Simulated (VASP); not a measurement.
The system is Tl.

```
Tl
1.0
     3.50864    0.00000    0.00000
    -1.75432    3.03857    0.00000
     0.00000    0.00000   11.26560
Tl
4
Direct
  0.00000 0.00000 0.00000
  0.33333 0.66667 0.25000
  0.00000 0.00000 0.50000
  0.66667 0.33333 0.75000
```

* Program: VASP 6.6.1
* Task: relaxation of cell and atoms
* Functional: PBEsol
* Potentials or basis: VASP PAW PBE potentials, release 64 (Tl_d)
* Cutoff: 500 eV
* k mesh: 15 × 15 × 4
* Occupations: gaussian, width 0.1 eV
* Spin: no spin polarisation

At the start: pressure -1.8 GPa; volume 30.03 Å³/atom.

Problem. Where does the relaxation end?

Solution. Over 9 steps the energy falls by 11.1 meV/atom and the volume is 28.37 Å³/atom (-5.5 %); space group P6_3/mmc (No. 194, to 0.1 Å) before and after.

The path:
```tsv
step	energy change (eV)	largest force (eV/Å)	pressure (GPa)	volume (Å³)
1	0.0000	0.0000	-1.83	120.11
2	-0.0409	0.0000	-0.28	114.25
3	-0.0418	0.0000	0.02	113.32
4	-0.0418	0.0000	0.06	113.18
5	-0.0427	0.0000	0.06	113.17
6	-0.0442	0.0000	0.08	113.11
7	-0.0442	0.0000	0.08	113.10
8	-0.0442	0.0000	0.08	113.10
9	-0.0443	0.0000	-0.05	113.49
```

Final structure:
```yaml
crystal:
  lattice:
    - [3.41610, 0.00000, 0.00000]
    - [-1.70805, 2.95843, 0.00000]
    - [0.00000, 0.00000, 11.22988]
  atoms:
    - { symbol: Tl, position: [0.00000, 0.00000, 0.00000] }
    - { symbol: Tl, position: [0.33333, 0.66667, 0.25000] }
    - { symbol: Tl, position: [0.00000, 0.00000, 0.50000] }
    - { symbol: Tl, position: [0.66667, 0.33333, 0.75000] }
```

Caveat: the PAW data sets were made with another functional, which shifts forces and pressure a little.

Time and hardware: the PBEsol cell relaxation behind this (4 atoms in its input) needed 27 min of wall time on one MPI rank of virtual AMD Turin. Launch command: `mpirun -np 1 vasp_std > vasp.out`. The host was shared with other jobs, which can slow a run.
